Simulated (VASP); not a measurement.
A run of VASP 6.6.1 is set up as follows.

Contents of INCAR:

```
SYSTEM = TlBr
PREC = Accurate
ENCUT = 500
EDIFF = 1E-6
ISMEAR = -1
SIGMA = 0.05
LREAL = .FALSE.
LASPH = .TRUE.
NELM = 120
ALGO = Normal
ISIF = 2
LWAVE = .FALSE.
LCHARG = .FALSE.
GGA = RE
NBANDS = 17
GGA_COMPAT = .FALSE.
```

KPOINTS

```
regular mesh
0
G
  7 7 7
  0 0 0
```

The input POSCAR:

```
TlBr
1.0
    4.1575289491      0.0000000000      0.0000000000
    0.0000000000      4.1575289491      0.0000000000
    0.0000000000      0.0000000000      4.1575289491
Tl Br
1 1
Direct
    0.0000000000      0.0000000000      0.0000000000
    0.5000000000      0.5000000000      0.5000000000
```

Potentials or basis: VASP PAW PBE potentials, release 64 (Tl_d, Br).

Command:

```sh
$ cat potpaw_PBE.64/Tl_d/POTCAR potpaw_PBE.64/Br/POTCAR > POTCAR
$ mpirun -np 1 vasp_std > vasp.out
```

(1) Estimate the pressure.

(2) Estimate the band gap on the k mesh.

Answers

(1) 0.0 GPa.

(2) 2.58 eV.

Caveat: the PAW data sets were made with another functional, which shifts forces and pressure a little; spin-orbit coupling is left out, which moves the levels of the heavy elements; an odd mesh through Γ misses points on the zone boundary, where band edges can lie.

The revPBE single point behind this (2 atoms in its input) needed 32 s on one MPI rank of Intel Xeon Platinum 8375C (Ice Lake). The host was shared, so the time is rough.
